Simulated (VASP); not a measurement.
# Zn3O (P4mm) in VASP: single point with PBE

Aim: the single point of Zn3O with PBE.

Program: VASP 6.6.1. These are calculated values, not measurements. Logs are shortened: lines on timing, memory, paths and dates and some standing lists are left out, and cuts for length are marked.

### Step 1. The cell of the first run

Symmetry: P4mm, No. 99, tetragonal system. The conventional cell has a = 3.907 Å, b = 3.907 Å, c = 4.102 Å, α = 90.00°, β = 90.00°, γ = 90.00°. Within 2.8 Å of Zn (site symmetry 2mm) lie 2 O at 2.07 Å and 6 Zn at 2.71 to 2.76 Å. Zn (site symmetry 4mm) has 8 Zn at 2.71 to 2.96 Å and 4 O at 3.16 Å within 3.6 Å. Within 2.7 Å of O (site symmetry 4mm) lie 4 Zn at 2.07 Å.

The cell was generated, and may not be a known phase.

### Step 2. Single point, PBE

File INCAR:

```
SYSTEM = Zn3O
ALGO     = Normal         ! electronic algorithm
EDIFF    = 1E-6           ! SCF threshold, eV
ENCUT    = 600            ! plane-wave cutoff, eV
GGA      = PE             ! functional
GGA_COMPAT= .FALSE.      
ISIF     = 2              ! what is computed and relaxed
ISMEAR   = 0              ! smearing method
LASPH    = .TRUE.         ! aspherical terms in the spheres
LCHARG   = .FALSE.        ! write CHGCAR
LREAL    = .FALSE.        ! projectors in reciprocal space
LWAVE    = .FALSE.        ! write WAVECAR
NBANDS   = 29             ! bands
NELM     = 120            ! most SCF steps
PREC     = Accurate       ! precision mode
SIGMA    = 0.2            ! smearing width, eV
```

File KPOINTS:

```
k-points
0
G
  5 5 5
  0 0 0
```

File POSCAR:

```
Zn3O
1.0
    3.9073330426      0.0000000000      0.0000000000
    0.0000000000      3.9073330426      0.0000000000
    0.0000000000      0.0000000000      4.1024507990
Zn O
3 1
Direct
    0.5000000000      0.0000000000      0.5048756764
    0.0000000000      0.5000000000      0.5048756764
    0.5000000000      0.5000000000      0.0459339167
    0.0000000000      0.0000000000      0.6720115106
```

Potentials or basis: VASP PAW PBE potentials, release 64 (Zn, O).

Started as:

```
> cat potpaw_PBE.64/Zn/POTCAR potpaw_PBE.64/O/POTCAR > POTCAR
> mpirun -np 1 vasp_std > vasp.out
```

OUTCAR:

```text
SYSTEM = Zn3O
   EDIFF = 1E-6
   ENCUT = 600
   GGA = PE
   ISIF = 2
   ISMEAR = 0
   LASPH = .TRUE.
   LREAL = .FALSE.
   NELM = 120
   PREC = Accurate

 ion  position               nearest neighbor table
   1  0.500  0.000  0.505-   4 2.07   4 2.07   3 2.71   3 2.71   2 2.76   2 2.76   2 2.76   2 2.76
                             3 2.96   3 2.96
   2  0.000  0.500  0.505-   4 2.07   4 2.07   3 2.71   3 2.71   1 2.76   1 2.76   1 2.76   1 2.76
                             3 2.96   3 2.96
   3  0.500  0.500  0.046-   1 2.71   2 2.71   1 2.71   2 2.71   1 2.96   1 2.96   2 2.96   2 2.96

   4  0.000  0.000  0.672-   1 2.07   2 2.07   2 2.07   1 2.07

  LATTYP: Found a simple tetragonal cell.
 ALAT       =     3.9073330426
 C/A-ratio  =     1.0499363004

  Lattice vectors:

 A1 = (   3.9073330426,   0.0000000000,   0.0000000000)
 A2 = (   0.0000000000,   3.9073330426,   0.0000000000)
 A3 = (   0.0000000000,   0.0000000000,   4.1024507990)

Analysis of symmetry for initial positions (statically):
=====================================================================
 Subroutine PRICEL returns:
 Original cell was already a primitive cell.

 Routine SETGRP: Setting up the symmetry group for a
 simple tetragonal supercell.

 Subroutine GETGRP returns: Found  8 space group operations
 (whereof  8 operations were pure point group operations)
 out of a pool of 16 trial point group operations.

The static configuration has the point symmetry C_4v.

Analysis of symmetry for dynamics (positions and initial velocities):
=====================================================================
 Subroutine PRICEL returns:
 Original cell was already a primitive cell.

 Routine SETGRP: Setting up the symmetry group for a
 simple tetragonal supercell.

 Subroutine GETGRP returns: Found  8 space group operations
 (whereof  8 operations were pure point group operations)
 out of a pool of 16 trial point group operations.

The dynamic configuration has the point symmetry C_4v.

 Subroutine INISYM returns: Found  8 space group operations
 (whereof  8 operations are pure point group operations),
 and found     1 'primitive' translations

----------------------------------------------------------------------------------------

                                     Primitive cell

  volume of cell :      62.6331

  direct lattice vectors                    reciprocal lattice vectors
     3.907333043  0.000000000  0.000000000     0.255929041  0.000000000  0.000000000
     0.000000000  3.907333043  0.000000000     0.000000000  0.255929041  0.000000000
     0.000000000  0.000000000  4.102450799     0.000000000  0.000000000  0.243756732

  length of vectors
     3.907333043  3.907333043  4.102450799     0.255929041  0.255929041  0.243756732

  position of ions in fractional coordinates (direct lattice)
     0.500000000  0.000000000  0.504875676
     0.000000000  0.500000000  0.504875676
     0.500000000  0.500000000  0.045933917
     0.000000000  0.000000000  0.672011511

  ion indices of the primitive-cell ions
   primitive index   ion index
                 1           1
                 2           2
                 3           3
                 4           4

----------------------------------------------------------------------------------------

 KPOINTS: k-points

Automatic generation of k-mesh.
 Grid dimensions read from file:
 generate k-points for:    5    5    5

 Generating k-lattice:

  Cartesian coordinates                     Fractional coordinates (reciprocal lattice)
     0.051185808  0.000000000  0.000000000     0.200000000  0.000000000  0.000000000
     0.000000000  0.051185808  0.000000000     0.000000000  0.200000000  0.000000000
     0.000000000  0.000000000  0.048751346     0.000000000  0.000000000  0.200000000

  Length of vectors
     0.051185808  0.051185808  0.048751346

  Shift w.r.t. Gamma in fractional coordinates (k-lattice)
     0.000000000  0.000000000  0.000000000

 Subroutine IBZKPT returns following result:
 ===========================================

 Found     18 irreducible k-points:

 Following reciprocal coordinates:
            Coordinates               Weight
  0.000000  0.000000  0.000000      1.000000
  0.200000  0.000000  0.000000      4.000000
  0.400000  0.000000  0.000000      4.000000
  0.200000  0.200000  0.000000      4.000000
  0.400000  0.200000  0.000000      8.000000
  0.400000  0.400000  0.000000      4.000000
[... 10 lines left out ...]
  0.400000  0.200000  0.400000     16.000000
  0.400000  0.400000  0.400000      8.000000
   k-points           NKPTS =     18   k-points in BZ     NKDIM =     18   number of bands    NBANDS=     29
   number of dos      NEDOS =    301   number of ions     NIONS =      4
   total plane-waves  NPLWV =  36864
   dimension x,y,z NGX =    32 NGY =   32 NGZ =   36
   dimension x,y,z NGXF=    64 NGYF=   64 NGZF=   72
   ions per type =               3   1
   NGX,Y,Z   is equivalent  to a cutoff of  13.62, 13.62, 14.59 a.u.
   NGXF,Y,Z  is equivalent  to a cutoff of  27.23, 27.23, 29.18 a.u.
 SYSTEM =  Zn3O
   PREC   = accura    normal or accurate (medium, high low for compatibility)
   ISTART =      0    job   : 0-new  1-cont  2-samecut
   ICHARG =      2    charge: 1-file 2-atom 10-const
   ISPIN  =      1    spin polarized calculation?
   LNONCOLLINEAR =      F non collinear calculations
   LSORBIT =      F    spin-orbit coupling
   LASPH  =      T    aspherical Exc in radial PAW
   ENCUT  =  600.0 eV  44.10 Ry    6.64 a.u.   7.80  7.80  8.19*2*pi/ulx,y,z
   NELM   =    120;   NELMIN=  2; NELMDL= -5     # of ELM steps
   EDIFF  = 0.1E-05   stopping-criterion for ELM
   LREAL  =      F    real-space projection
   EDIFFG = 0.1E-04   stopping-criterion for IOM
   NSW    =      0    number of steps for IOM
   IBRION =     -1    ionic relax: 0-MD 1-quasi-New 2-CG
   NFREE  =      0    steps in history (QN), initial steepest desc. (CG)
   ISIF   =      2    stress and relaxation
   ISYM   =      2    0-nonsym 1-usesym 2-fastsym
   POTIM  = 0.5000    time-step for ionic-motion
   TEBEG  =    0.0;   TEEND  =   0.0 temperature during run
   PSTRESS=    0.0 pullay stress
   NELECT =      42.0000    total number of electrons
   NUPDOWN=      -1.0000    fix difference up-down
   EMIN   =  10.00;   EMAX   =-10.00  energy-range for DOS
   EFERMI =   0.00;   METHOD = LEGACY
   ISMEAR =     0;   SIGMA  =   0.20  broadening in eV -4-tet -1-fermi 0-gaus
   EFERMI_NEDOS =   21; number of points for ismear=-14 and -15
   IALGO  =     38    algorithm
   IMIX   =      4    mixing-type and parameters
     AMIX     =   0.40;   BMIX     =  1.00
     AMIX_MAG =   1.60;   BMIX_MAG =  1.00
  volume/ion in A,a.u.               =      15.66       105.67
  Fermi-wavevector in a.u.,A,eV,Ry     =   1.432924  2.707834 27.936454  2.053271
  Thomas-Fermi vector in A             =   2.552498
   LORBIT       =      0    0 simple, 1 ext, 2 COOP (PROOUT), +10 PAW based schemes
   GGA     = PE    functional components
   LHFCALC =     F    Hartree Fock is set to
   AEXX    =    0.0000 exact exchange contribution
   IVDW    =     0    specifies the selected vdW correction
   LEPSILON=     F    determine dielectric tensor
   LRPA    =     F    only Hartree local field effects (RPA)
 non-spin polarized calculation
 Gauss-broadening in eV      SIGMA  =   0.20
  energy-cutoff  :      600.00
  volume of cell :       62.63
 maximum number of plane-waves:      2110
 NGX is ok and might be reduce to    32

 number of electron      41.9999992 magnetization

 Free energy of the ion-electron system (eV)
  ---------------------------------------------------
  ext. energy  EPLUGINS =         0.00000000
  ---------------------------------------------------
  free energy    TOTEN  =        -9.02611402 eV

  energy without entropy =       -8.99960413  energy(sigma->0) =       -9.01285907

 E-fermi :   2.0465     XC(G=0): -10.5457

 val. band max:        2.0327863561   @ k =   0.4000   0.2000   0.4000
 cond. band min:       2.1938373362   @ k =   0.4000   0.4000   0.2000
 fundamental gap:      0.1610509801
 Fermi energy:         2.0465341327

 k-point     1 :       0.0000    0.0000    0.0000
  band No.  band energies     occupation
      1     -16.8313      2.00000
      2      -6.4396      2.00000
      3      -5.8112      2.00000
      4      -5.8112      2.00000
      5      -5.7084      2.00000
      6      -5.6747      2.00000
[... 21 lines left out ...]
     28      12.0499      0.00000
     29      12.0499      0.00000

 k-point     2 :       0.2000    0.0000    0.0000
  band No.  band energies     occupation
      1     -16.7780      2.00000
      2      -6.3165      2.00000
      3      -5.8105      2.00000
      4      -5.8079      2.00000
      5      -5.6354      2.00000
      6      -5.5827      2.00000
[... 21 lines left out ...]
     28      10.9865      0.00000
     29      12.1311      0.00000

 k-point     3 :       0.4000    0.0000    0.0000
  band No.  band energies     occupation
      1     -16.6891      2.00000
      2      -6.1628      2.00000
      3      -5.7408      2.00000
      4      -5.7266      2.00000
      5      -5.6045      2.00000
      6      -5.4963      2.00000
[... 21 lines left out ...]
     28      11.0901      0.00000
     29      11.8990      0.00000

 k-point     4 :       0.2000    0.2000    0.0000
  band No.  band energies     occupation
      1     -16.7264      2.00000
      2      -6.2301      2.00000
      3      -5.8694      2.00000
      4      -5.7209      2.00000
      5      -5.6060      2.00000
      6      -5.4809      2.00000
[... 405 lines left out ...]
     28      12.2521      0.00000
     29      12.2863      0.00000

 k-point    17 :       0.4000    0.2000    0.4000
  band No.  band energies     occupation
      1     -16.6167      2.00000
      2      -6.0732      2.00000
      3      -5.8774      2.00000
      4      -5.6625      2.00000
      5      -5.5423      2.00000
      6      -5.4597      2.00000
[... 21 lines left out ...]
     28      13.2460      0.00000
     29      13.6307      0.00000

 k-point    18 :       0.4000    0.4000    0.4000
  band No.  band energies     occupation
      1     -16.5391      2.00000
      2      -6.2441      2.00000
      3      -6.1611      2.00000
      4      -5.7456      2.00000
      5      -5.5606      2.00000
      6      -5.4816      2.00000
[... 21 lines left out ...]
     28      14.6154      0.00000
     29      15.5434      0.00000

------------------------ aborting loop because EDIFF is reached ----------------------------------------

  FORCE on cell =-STRESS in cart. coord.  units (eV):
  Direction    XX          YY          ZZ          XY          YZ          ZX
  --------------------------------------------------------------------------------------
  -------------------------------------------------------------------------------------
  Total        0.0534944      0.0534944     -0.1160949      0.0000000      0.0000000      0.0000000
  in kB        1.3684041      1.3684041     -2.9697481      0.0000000      0.0000000      0.0000000
  external PRESSURE =      -0.0776466 kB  Pullay stress =       0.0000000 kB

 VOLUME and BASIS-vectors are now :
 -----------------------------------------------------------------------------
  energy-cutoff  :      600.00
  volume of cell :       62.63
      direct lattice vectors                 reciprocal lattice vectors
     3.907333043  0.000000000  0.000000000     0.255929041  0.000000000  0.000000000
     0.000000000  3.907333043  0.000000000     0.000000000  0.255929041  0.000000000
     0.000000000  0.000000000  4.102450799     0.000000000  0.000000000  0.243756732

 POSITION                                       TOTAL-FORCE (eV/Angst)
 -----------------------------------------------------------------------------------
      1.95367      0.00000      2.07123         0.000000      0.000000      0.009262
      0.00000      1.95367      2.07123         0.000000     -0.000000      0.009262
      1.95367      1.95367      0.18844         0.000000      0.000000     -0.010587
      0.00000      0.00000      2.75689         0.000000      0.000000     -0.007937
 -----------------------------------------------------------------------------------
    total drift:                                0.000000      0.000000      0.004467

  FREE ENERGIE OF THE ION-ELECTRON SYSTEM (eV)
  ---------------------------------------------------
  free  energy   TOTEN  =        -9.0261140166 eV

  energy  without entropy=       -8.9996041301  energy(sigma->0) =       -9.01285907
```

Run time: 30 s. Hardware: 1 thread of Intel Xeon 8481C, shared host; peak memory 0.19 GiB.

Results:

| Item | Value |
| --- | --- |
| Free energy | -9.0261 eV |
| Pressure | 0.0 GPa |
| Largest force | 0.011 eV/Å |
| Band gap on the k mesh | zero (bands 21 and 22 overlap by 1.66 eV) |

Forces in eV/Å, atoms in the order of the input:
```
Zn   0.000  0.000  0.009
Zn   0.000  0.000  0.009
Zn   0.000  0.000 -0.011
O    0.000  0.000 -0.008
```

Stress tensor (GPa, compression positive):
```
 0.14  0.00  0.00
 0.00  0.14  0.00
 0.00  0.00 -0.30
```

The gap in the log of VASP goes by the Fermi energy; the results here count the filled bands.